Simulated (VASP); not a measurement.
Wanted: the native input for a VASP 6.6.1 run.

| Item | Value |
| --- | --- |
| Task | single point |
| Functional | PBEsol |
| Potentials or basis | VASP PAW PBE potentials, release 64 (Si) |
| Cutoff | 520 eV |
| k mesh | 22 × 16 × 1 |
| Occupations | gaussian, width 0.1 eV |
| Spin | no spin polarisation |
| Dipole correction | yes |
| Further INCAR settings | ALGO = Normal; EDIFF = 1e-06; NBANDS = 36 |

The structure of Si lies in POSCAR:

```
Si
1.0
    3.8402545000      0.0000000000      0.0000000000
    0.0000000000      5.4309400000      0.0000000000
    0.0000000000      0.0000000000     27.6006362294
Si
12
Direct
    0.5000000000      0.0000000000      0.3260794398
    0.0000000000      0.2500000000      0.3260794398
    0.0000000000      0.5000000000      0.3956476599
    0.5000000000      0.7500000000      0.3956476599
    0.5000000000      0.0000000000      0.4652158900
    0.0000000000      0.2500000000      0.4652158900
    0.0000000000      0.5014712635      0.5348202435
    0.5000000000      0.7485287365      0.5348202435
    0.5000000000      0.0067606182      0.6034214895
    0.0000000000      0.2432393818      0.6034214895
    0.0000000000      0.5149932547      0.6667151891
    0.5000000000      0.7350067453      0.6667151891
```

The input as run:

INCAR

```
PREC = Accurate
ENCUT = 520
EDIFF = 1E-6
ISMEAR = 0
SIGMA = 0.1
LREAL = False
LASPH = True
NELM = 80
ALGO = Normal
ISIF = 2
LWAVE = False
LCHARG = False
LDIPOL = True
IDIPOL = 3
DIPOL = 0.5 0.5 0.499
GGA = PS
NBANDS = 36
KPAR = 4
```

KPOINTS

```
Automatic mesh
0
Gamma
  22 16 1
```

Potentials or basis: VASP PAW PBE potentials, release 64 (Si).

Launch:

```sh
$ cat potpaw_PBE.64/Si/POTCAR > POTCAR
$ mpirun -np 4 vasp_std > vasp.out
```

It gave:

The largest force is 0.588 eV/Å and the band gap on the k mesh is zero (bands 24 and 25 overlap by 0.46 eV).

Caveat: the PAW data sets were made with another functional, which shifts forces and pressure a little.

Wall time 14 min on 4 MPI ranks on Intel(R) Xeon(R) Platinum 8559C (Emerald Rapids), with other jobs on the host, peak memory 1.5 GiB a rank.
